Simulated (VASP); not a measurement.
Write the native input for VASP 6.6.1 that does the following.

* Task: single point
* Functional: PBE
* Potentials or basis: VASP PAW PBE potentials, release 64 (Be, H)
* Cutoff: 520 eV
* k mesh: 5 × 6 × 4
* Occupations: gaussian, width 0.05 eV
* Spin: no spin polarisation
* Dipole correction: no
* Further INCAR settings: LREAL = Auto; ALGO = Normal; EDIFF = 1e-06; NBANDS = 30

The structure of Be16H (a cell with a defect) lies in POSCAR:

```
Be16H
1.0
   -2.2900000000     -3.9663960000      0.0000000000
    3.4350000000     -1.9831980000      0.0000000000
    0.0000000000      0.0000000000      7.1768600000
Be H
16 1
Direct
    0.7502377194      0.4963706941     -0.0024337665
    0.4930410870      0.3378983866      0.2463751009
    0.7502439439      0.5092699999      0.5025352499
    0.4988563091      0.3345674374      0.7488753216
    0.4989076287     -0.0010824634      0.0003778203
    0.2500536141      0.8315626734      0.2496261630
    0.4930033023     -0.0048748811      0.5028658110
    0.2501410048      0.8316253921      0.7526279278
    0.2501531894      0.5016454738     -0.0033433773
    0.0077546713      0.3379573920      0.2463463574
    0.2500292261      0.5020614058      0.4998781671
    0.0014961339      0.3344116431      0.7488852324
    0.0014573531     -0.0009219116      0.0003542011
    0.7502541985      0.8247868140      0.2465211358
    0.0077328596     -0.0048947310      0.5028721791
    0.7502321559      0.8374584866      0.7516574121
    0.7492648028      0.1687959883      0.3746291642
```

One way to write it, as run:

INCAR

```
SYSTEM = Be16H
  PREC = Accurate
  ENCUT = 520
  EDIFF = 1E-6
  ISMEAR = 0
  SIGMA = 0.05
  LREAL = Auto
  LASPH = .True.
  NELM = 60
  ALGO = Normal
  ISIF = 2
  LWAVE = .False.
  LCHARG = .False.
  GGA = PE
  NBANDS = 30
```

KPOINTS

```
Automatic mesh
0
Gamma
  5 6 4
  0 0 0
```

Potentials or basis: VASP PAW PBE potentials, release 64 (Be, H).

Launch:

```bash
$ cat potpaw_PBE.64/Be/POTCAR potpaw_PBE.64/H/POTCAR > POTCAR
$ mpirun -np 1 vasp_std > vasp.out
```

It gave:

| Property | Result |
| --- | --- |
| Pressure | -0.2 GPa |
| Largest force | 0.017 eV/Å |
| Band gap on the k mesh | zero (an odd number of electrons rules out a gap without spin polarisation) |

Wall time 10 min on 1 thread of Oxide Virtual Turin-like Processor, on a shared host, peak memory 0.27 GiB.
